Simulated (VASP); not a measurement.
# AlInSb2 (an interface model) in VASP: single point with PBE

Aim: the single point of AlInSb2 (an interface model) with PBE.

All numbers are computed with VASP 6.6.1; they aren't measurements. Logs are shortened: lines on timing, memory, paths and dates and some standing lists are left out, and cuts for length are marked.

## 1. The cell of the first run

The cell holds layers of an interface, 16 atoms: a = 4.402 Å, b = 6.225 Å, c = 18.509 Å, α = 90.00°, β = 90.00°, γ = 90.00°.

## 2. Single point, PBE

File INCAR:

```
PREC = Accurate
ENCUT = 400
EDIFF = 1E-6
ISMEAR = 0
SIGMA = 0.03
LREAL = F
LASPH = T
NELM = 120
ALGO = Normal
ISIF = 2
LWAVE = F
LCHARG = F
GGA = PE
NBANDS = 66
GGA_COMPAT = F
```

File KPOINTS:

```
Automatic mesh
0
Gamma
  6 4 2
```

File POSCAR:

```
AlInSb2
1.0
    4.4016116806      0.0000000000      0.0000000000
    0.0000000000      6.2248189919      0.0000000000
    0.0000000000      0.0000000000     18.5094977786
Al Sb In
4 8 4
Direct
    0.0000000000      0.0000000000      0.0000000000
    0.5000000000      0.5000000000      0.1189001047
    0.0000000000      0.0000000000      0.2378002094
    0.5000000000      0.5000000000      0.3567057647
    0.5000000000      0.2500000000      0.0000000000
    0.0000000000      0.7500000000      0.1189001047
    0.5000000000      0.2500000000      0.2378002094
    0.0000000000      0.7500000000      0.3567057647
    0.5000000000      0.2500000000      0.4779975483
    0.0000000000      0.7500000000      0.6115677710
    0.5000000000      0.2500000000      0.7451379937
    0.0000000000      0.7500000000      0.8787082164
    0.0000000000      0.0000000000      0.4779975483
    0.5000000000      0.5000000000      0.6115677710
    0.0000000000      0.0000000000      0.7451379937
    0.5000000000      0.5000000000      0.8787082164
```

Potentials or basis: VASP PAW PBE potentials, release 64 (Al, Sb, In_d).

Run with:

```console
$ cat potpaw_PBE.64/Al/POTCAR potpaw_PBE.64/Sb/POTCAR potpaw_PBE.64/In_d/POTCAR > POTCAR
$ mpirun -np 1 vasp_std > vasp.out
```

OUTCAR:

```text
PREC = Accurate
   ENCUT = 400
   EDIFF = 1E-6
   ISMEAR = 0
   LREAL = F
   LASPH = T
   NELM = 120
   ISIF = 2
   GGA = PE

 ion  position               nearest neighbor table
   1  0.000  0.000  0.000-   6 2.70   5 2.70   5 2.70  12 2.73
   2  0.500  0.500  0.119-   7 2.70   5 2.70   6 2.70   6 2.70
   3  0.000  0.000  0.238-   6 2.70   7 2.70   7 2.70   8 2.70
   4  0.500  0.500  0.357-   8 2.70   8 2.70   7 2.70   9 2.73
   5  0.500  0.250  0.000-   2 2.70   1 2.70   1 2.70  16 2.73
   6  0.000  0.750  0.119-   3 2.70   1 2.70   2 2.70   2 2.70
[... 8 lines left out ...]
  15  0.000  0.000  0.745-  11 2.70  11 2.70  12 2.92  10 2.92
  16  0.500  0.500  0.879-  12 2.70  12 2.70   5 2.73  11 2.92

  LATTYP: Found a simple orthorhombic cell.
 ALAT       =     4.4016116806
 B/A-ratio  =     1.4142135753
 C/A-ratio  =     4.2051637268

  Lattice vectors:

 A1 = (   4.4016116806,   0.0000000000,   0.0000000000)
 A2 = (   0.0000000000,   6.2248189919,   0.0000000000)
 A3 = (   0.0000000000,   0.0000000000,  18.5094977786)

Analysis of symmetry for initial positions (statically):
=====================================================================
 Subroutine PRICEL returns:
 Original cell was already a primitive cell.

 Routine SETGRP: Setting up the symmetry group for a
 simple orthorhombic supercell.

 Subroutine GETGRP returns: Found  4 space group operations
 (whereof  2 operations were pure point group operations)
 out of a pool of  8 trial point group operations.

The static configuration has the point symmetry C_1h.
 The point group associated with its full space group is C_2v.

Analysis of symmetry for dynamics (positions and initial velocities):
=====================================================================
 Subroutine PRICEL returns:
 Original cell was already a primitive cell.

 Routine SETGRP: Setting up the symmetry group for a
 simple orthorhombic supercell.

 Subroutine GETGRP returns: Found  4 space group operations
 (whereof  2 operations were pure point group operations)
 out of a pool of  8 trial point group operations.

The dynamic configuration has the point symmetry C_1h.
 The point group associated with its full space group is C_2v.

 Subroutine INISYM returns: Found  4 space group operations
 (whereof  2 operations are pure point group operations),
 and found     1 'primitive' translations

----------------------------------------------------------------------------------------

                                     Primitive cell

  volume of cell :     507.1461

  direct lattice vectors                    reciprocal lattice vectors
     4.401611681  0.000000000  0.000000000     0.227189510  0.000000000  0.000000000
     0.000000000  6.224818992  0.000000000     0.000000000  0.160647242  0.000000000
     0.000000000  0.000000000 18.509497779     0.000000000  0.000000000  0.054026317

  length of vectors
     4.401611681  6.224818992 18.509497779     0.227189510  0.160647242  0.054026317

  position of ions in fractional coordinates (direct lattice)
     0.000000000  0.000000000  0.000000000
     0.500000000  0.500000000  0.118900105
     0.000000000  0.000000000  0.237800209
     0.500000000  0.500000000  0.356705765
     0.500000000  0.250000000  0.000000000
     0.000000000  0.750000000  0.118900105
[... 8 lines left out ...]
     0.000000000  0.000000000  0.745137994
     0.500000000  0.500000000  0.878708216

  ion indices of the primitive-cell ions
   primitive index   ion index
                 1           1
                 2           2
                 3           3
                 4           4
                 5           5
                 6           6
[... 8 lines left out ...]
                15          15
                16          16

----------------------------------------------------------------------------------------

 KPOINTS: Automatic mesh

Automatic generation of k-mesh.
 Grid dimensions read from file:
 generate k-points for:    6    4    2

 Generating k-lattice:

  Cartesian coordinates                     Fractional coordinates (reciprocal lattice)
     0.037864918  0.000000000  0.000000000     0.166666667  0.000000000  0.000000000
     0.000000000  0.040161810  0.000000000     0.000000000  0.250000000  0.000000000
     0.000000000  0.000000000  0.027013159     0.000000000  0.000000000  0.500000000

  Length of vectors
     0.037864918  0.040161810  0.027013159

  Shift w.r.t. Gamma in fractional coordinates (k-lattice)
     0.000000000  0.000000000  0.000000000

 Subroutine IBZKPT returns following result:
 ===========================================

 Found     24 irreducible k-points:

 Following reciprocal coordinates:
            Coordinates               Weight
  0.000000  0.000000  0.000000      1.000000
  0.166667  0.000000  0.000000      2.000000
  0.333333  0.000000  0.000000      2.000000
  0.500000  0.000000  0.000000      1.000000
  0.000000  0.250000  0.000000      2.000000
  0.166667  0.250000  0.000000      4.000000
[... 16 lines left out ...]
  0.333333  0.500000  0.500000      2.000000
  0.500000  0.500000  0.500000      1.000000
   k-points           NKPTS =     24   k-points in BZ     NKDIM =     24   number of bands    NBANDS=     66
   number of dos      NEDOS =    301   number of ions     NIONS =     16
   total plane-waves  NPLWV = 158760
   dimension x,y,z NGX =    30 NGY =   42 NGZ =  126
   dimension x,y,z NGXF=    60 NGYF=   84 NGZF=  252
   ions per type =               4   8   4
   NGX,Y,Z   is equivalent  to a cutoff of  11.33, 11.22, 11.32 a.u.
   NGXF,Y,Z  is equivalent  to a cutoff of  22.66, 22.43, 22.63 a.u.
 SYSTEM =  unknown system
   PREC   = accura    normal or accurate (medium, high low for compatibility)
   ISTART =      0    job   : 0-new  1-cont  2-samecut
   ICHARG =      2    charge: 1-file 2-atom 10-const
   ISPIN  =      1    spin polarized calculation?
   LNONCOLLINEAR =      F non collinear calculations
   LSORBIT =      F    spin-orbit coupling
   LASPH  =      T    aspherical Exc in radial PAW
   ENCUT  =  400.0 eV  29.40 Ry    5.42 a.u.   7.18 10.15 30.18*2*pi/ulx,y,z
   NELM   =    120;   NELMIN=  2; NELMDL= -5     # of ELM steps
   EDIFF  = 0.1E-05   stopping-criterion for ELM
   LREAL  =      F    real-space projection
   EDIFFG = 0.1E-04   stopping-criterion for IOM
   NSW    =      0    number of steps for IOM
   IBRION =     -1    ionic relax: 0-MD 1-quasi-New 2-CG
   NFREE  =      0    steps in history (QN), initial steepest desc. (CG)
   ISIF   =      2    stress and relaxation
   ISYM   =      2    0-nonsym 1-usesym 2-fastsym
   POTIM  = 0.5000    time-step for ionic-motion
   TEBEG  =    0.0;   TEEND  =   0.0 temperature during run
   PSTRESS=    0.0 pullay stress
   NELECT =     104.0000    total number of electrons
   NUPDOWN=      -1.0000    fix difference up-down
   EMIN   =  10.00;   EMAX   =-10.00  energy-range for DOS
   EFERMI =   0.00;   METHOD = LEGACY
   ISMEAR =     0;   SIGMA  =   0.03  broadening in eV -4-tet -1-fermi 0-gaus
   EFERMI_NEDOS =   21; number of points for ismear=-14 and -15
   IALGO  =     38    algorithm
   IMIX   =      4    mixing-type and parameters
     AMIX     =   0.40;   BMIX     =  1.00
     AMIX_MAG =   1.60;   BMIX_MAG =  1.00
  volume/ion in A,a.u.               =      31.70       213.90
  Fermi-wavevector in a.u.,A,eV,Ry     =   0.965402  1.824345 12.680647  0.932001
  Thomas-Fermi vector in A             =   2.095116
   LORBIT       =      0    0 simple, 1 ext, 2 COOP (PROOUT), +10 PAW based schemes
   GGA     = PE    functional components
   LHFCALC =     F    Hartree Fock is set to
   AEXX    =    0.0000 exact exchange contribution
   IVDW    =     0    specifies the selected vdW correction
   LEPSILON=     F    determine dielectric tensor
   LRPA    =     F    only Hartree local field effects (RPA)
 non-spin polarized calculation
 Gauss-broadening in eV      SIGMA  =   0.03
  energy-cutoff  :      400.00
  volume of cell :      507.15
 maximum number of plane-waves:      9270
 NGX is ok and might be reduce to    30
   NGX = 15   NGY = 21   NGZ = 61

 number of electron     103.9999970 magnetization

 Free energy of the ion-electron system (eV)
  ---------------------------------------------------
  ext. energy  EPLUGINS =         0.00000000
  ---------------------------------------------------
  free energy    TOTEN  =       -59.72160845 eV

  energy without entropy =      -59.72160845  energy(sigma->0) =      -59.72160845

 E-fermi :   5.1272     XC(G=0):  -8.6399

 val. band max:        4.9658681513   @ k =   0.0000   0.0000   0.0000
 cond. band min:       5.4590459612   @ k =   0.0000   0.0000   0.0000
 fundamental gap:      0.4931778099
 Fermi energy:         5.1271810107

 k-point     1 :       0.0000    0.0000    0.0000
  band No.  band energies     occupation
      1      -9.7120      2.00000
      2      -9.7095      2.00000
      3      -9.6578      2.00000
      4      -9.6576      2.00000
      5      -9.6560      2.00000
      6      -9.6468      2.00000
[... 56 lines left out ...]
     63       7.9322      0.00000
     64       7.9525      0.00000

 k-point     2 :       0.1667    0.0000    0.0000
  band No.  band energies     occupation
      1      -9.7116      2.00000
      2      -9.7096      2.00000
      3      -9.6638      2.00000
      4      -9.6622      2.00000
      5      -9.6607      2.00000
      6      -9.6500      2.00000
[... 56 lines left out ...]
     63       7.9940      0.00000
     64       8.1305      0.00000

 k-point     3 :       0.3333    0.0000    0.0000
  band No.  band energies     occupation
      1      -9.7218      2.00000
      2      -9.7200      2.00000
      3      -9.6745      2.00000
      4      -9.6708      2.00000
      5      -9.6596      2.00000
      6      -9.6558      2.00000
[... 1396 lines left out ...]
     63       8.6793      0.00000
     64       8.6796      0.00000

 k-point    24 :       0.5000    0.5000    0.5000
  band No.  band energies     occupation
      1      -9.7297      2.00000
      2      -9.7279      2.00000
      3      -9.6740      2.00000
      4      -9.6731      2.00000
      5      -9.6582      2.00000
      6      -9.6565      2.00000
[... 56 lines left out ...]
     63       8.3387      0.00000
     64       8.3394      0.00000
 [bands above 64 left out]

------------------------ aborting loop because EDIFF is reached ----------------------------------------

  FORCE on cell =-STRESS in cart. coord.  units (eV):
  Direction    XX          YY          ZZ          XY          YZ          ZX
  --------------------------------------------------------------------------------------
  -------------------------------------------------------------------------------------
  Total       16.8700505      9.7665999     -0.8248686      0.0000000      0.0000000      0.0000000
  in kB       53.2959094     30.8546689     -2.6059272      0.0000000      0.0000000      0.0000000
  external PRESSURE =      27.1815504 kB  Pullay stress =       0.0000000 kB

 VOLUME and BASIS-vectors are now :
 -----------------------------------------------------------------------------
  energy-cutoff  :      400.00
  volume of cell :      507.15
      direct lattice vectors                 reciprocal lattice vectors
     4.401611681  0.000000000  0.000000000     0.227189510  0.000000000  0.000000000
     0.000000000  6.224818992  0.000000000     0.000000000  0.160647242  0.000000000
     0.000000000  0.000000000 18.509497779     0.000000000  0.000000000  0.054026317

 POSITION                                       TOTAL-FORCE (eV/Angst)
 -----------------------------------------------------------------------------------
      0.00000      0.00000      0.00000         0.000000     -0.053154     -0.133295
      2.20081      3.11241      2.20078         0.000000      0.030413      0.002689
      0.00000      0.00000      4.40156         0.000000      0.030413     -0.002689
      2.20081      3.11241      6.60244         0.000000     -0.053154      0.133295
      2.20081      1.55620      0.00000         0.000000     -0.592609      0.585107
      0.00000      4.66861      2.20078         0.000000     -0.052081     -0.012735
[... 8 lines left out ...]
      0.00000      0.00000     13.79213         0.000000     -1.052544      0.004656
      2.20081      3.11241     16.26445         0.000000     -0.627818     -0.710154
 -----------------------------------------------------------------------------------
    total drift:                                0.000000     -0.003382      0.005849

  FREE ENERGIE OF THE ION-ELECTRON SYSTEM (eV)
  ---------------------------------------------------
  free  energy   TOTEN  =       -59.7216084509 eV

  energy  without entropy=      -59.7216084509  energy(sigma->0) =      -59.72160845
```

Run time: 12 min. Hardware: 1 thread of Intel Xeon Platinum 8259CL at 2.50GHz (Skylake/Cascade Lake), shared host; peak memory 0.64 GiB.

What came out:

```
Free energy            : -59.7216 eV
Pressure               : 2.7 GPa
Largest force          : 1.243 eV/Å
Band gap on the k mesh : 0.49 eV
```

Forces on the atoms (eV/Å):
```
Al   0.000 -0.053 -0.133
Al   0.000  0.030  0.003
Al   0.000  0.030 -0.003
Al   0.000 -0.053  0.133
Sb   0.000 -0.593  0.585
Sb   0.000 -0.052 -0.013
Sb   0.000 -0.052  0.013
Sb   0.000 -0.593 -0.585
Sb   0.000  1.235  0.137
Sb   0.000  1.113  0.039
Sb   0.000  1.113 -0.039
Sb   0.000  1.235 -0.137
In   0.000 -0.628  0.710
In   0.000 -1.053 -0.005
In   0.000 -1.053  0.005
In   0.000 -0.628 -0.710
```

Levels at points of the mesh, in eV from the valence-band top:
```
           k point  band 48  band 49  band 50  band 51  band 52  band 53  band 54  band 55  band 56  band 57
(0.00, 0.00, 0.00)    -0.39    -0.28    -0.13    -0.05     0.00     0.49     0.94     1.25     1.63     1.87
(0.50, 0.00, 0.00)    -2.04    -1.97    -1.97    -1.24    -1.24     1.21     1.21     1.35     1.35     1.78
(0.00, 0.50, 0.00)    -1.08    -0.93    -0.92    -0.74    -0.74     0.96     0.96     1.45     1.45     1.94
(0.50, 0.50, 0.00)    -1.73    -1.17    -1.17    -1.06    -1.06     0.63     0.63     2.42     2.42     2.50
(0.00, 0.00, 0.50)    -0.65    -0.52    -0.29    -0.21     0.00     1.23     1.37     1.52     1.59     1.65
(0.50, 0.00, 0.50)    -2.14    -1.60    -1.60    -1.57    -1.57     1.32     1.32     1.49     1.49     1.69
(0.00, 0.50, 0.50)    -1.06    -0.94    -0.94    -0.84    -0.84     1.26     1.26     1.34     1.34     1.87
(0.50, 0.50, 0.50)    -1.80    -1.28    -1.28    -1.22    -1.22     1.30     1.30     1.54     1.54     3.07
```

Caveat: semilocal functionals underestimate gaps, and a narrow one can read as zero; spin-orbit coupling is left out, which moves the levels of the heavy elements.
